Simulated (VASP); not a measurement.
TbS:

```
Tb S
1.0
     0.00000    2.75800    2.75800
     2.75800    0.00000    2.75800
     2.75800    2.75800    0.00000
Tb S
1 1
Direct
  0.50000 0.50000 0.50000
  0.00000 0.00000 0.00000
```

Base run:

```yaml
Program: VASP 6.6.1
Functional: LDA
Potentials_or_basis: VASP PAW PBE potentials, release 64 (Tb, S)
Cutoff: 600 eV
k_mesh: 6 × 6 × 6
Occupations: gaussian, width 0.05 eV
Spin: collinear spin, ferromagnetic start
Starting_moments: "[6.0, 0.0] μB"
Hubbard_terms: Tb f U = 2.0 eV, J = 0.7 eV
```

Its results: pressure -3.2 GPa; net moment 5.66 μB per cell; site moments Tb +5.58; S -0.01 μB.

Problem. The run is repeated on the same cell with these changes: moments at the start from [6.0, 0.0] to [6.25, -0.02]. What comes out?

Solution. Pressure -2.7 GPa; net moment 5.66 μB per cell; site moments Tb +5.57; S -0.01 μB.

Caveats: the magnetic or orbital state may not be the lowest; the PAW data sets were made with another functional, which shifts forces and pressure a little; the cell stands under tension (at least some runs).

Timing: of two timed runs behind this (LDA+U single point; inputs of 2 atoms), the shorter took 99 s of wall time and the longer 1.8 min, on one MPI rank of Intel Xeon (Emerald Rapids) or Intel Xeon 8481C. Launch command: `mpirun -np 1 vasp_std > vasp.out`. The hosts were shared with other jobs.
